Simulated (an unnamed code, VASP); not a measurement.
## GaP: VASP beside the unnamed code

File INCAR:

```
SYSTEM = GaP
PREC     = Accurate       ! precision mode
ENCUT    = 520            ! plane-wave cutoff, eV
EDIFF    = 1E-6           ! SCF threshold, eV
ISMEAR   = 0              ! smearing method
SIGMA    = 0.05           ! smearing width, eV
LREAL    = .False.        ! projectors in reciprocal space
LASPH    = .True.         ! aspherical terms in the spheres
NELM     = 100            ! most SCF steps
ALGO     = Normal         ! electronic algorithm
ISIF     = 2              ! what is computed and relaxed
LWAVE    = .False.        ! write WAVECAR
LCHARG   = .False.        ! write CHGCAR
GGA      = PE             ! functional
NBANDS   = 16             ! bands
```

The input KPOINTS:

```
Automatic mesh
0
Gamma
  8 8 8
  0 0 0
```

The input POSCAR:

```
GaP
1.0
    0.0204393750      2.7252500000      2.7252500000
    2.7252500000      0.0204393750      2.7252500000
    2.7456893750      2.7456893750      0.0000000000
Ga P
1 1
Direct
    0.0000000000      0.0000000000      0.0000000000
    0.7500000000      0.7500000000      0.7500000000
```

Input for the unnamed code:

```yaml
crystal:
  lattice:
    - [0.020439375, 2.72525, 2.72525]
    - [2.72525, 0.020439375, 2.72525]
    - [2.745689375, 2.745689375, 0.0]
  atoms:
    - { symbol: Ga, position: [0.0, 0.0, 0.0] }
    - { symbol: P, position: [0.75, 0.75, 0.75] }
basis:
  ecutwfc: 420
kpoints:
  mp_grid: { grid: [8, 8, 8] }
hamiltonian:
  xc: pbe
scf:
  occupations: { method: gaussian, width: 0.05 }
output:
  forces: true
  stress: true
  eigenvalues: true
```

Change from the starting cell: strain +0.0150 x Voigt [0, 0, 0, 0, 0, 1], atoms carried along.

Alike in both runs: task single point; functional PBE; k mesh 8 × 8 × 8; occupations gaussian, width 0.05 eV; no spin polarisation.

|  | VASP | unnamed code |
| --- | --- | --- |
| version | VASP 6.6.1 | unnamed code |
| potentials or method | VASP PAW PBE potentials, release 64 (Ga_d, P), cutoff 520 eV | scalar-relativistic, plane waves, PAW |
| valence electrons in the cell | 18 | 18 |

```tsv
	VASP	unnamed code	unnamed code less VASP
gap on the k mesh at the Fermi level (eV)	1.59	1.59	+0.002
least direct gap on the mesh (eV)	1.79	1.80	+0.002
pressure (GPa)	2.5	2.5	+0.08
traceless stress, the component that is largest in VASP (GPa)	-1.36	-1.37	-0.011
rms of the force components (eV/Å)	0.067	0.068	+0.0011
```

Atom by atom the forces differ by 0.001 eV/Å (rms over components). With one functional, cell and mesh, what is left measures potentials, basis and numerics.

Time and hardware:

- unnamed code: 9.7 s of wall time on 1 thread of an Intel Xeon at 2.5 GHz (Skylake/Cascade Lake), started by `dft run input.yaml --threads 1 --pin off --max-ram 2560MiB --backend cpu --events-out ev --progress --plain --runs-dir out`.

Each run was timed once on a host shared with other jobs, which can slow it. A run may also have computed things that aren't shown. The unnamed code was a development build.
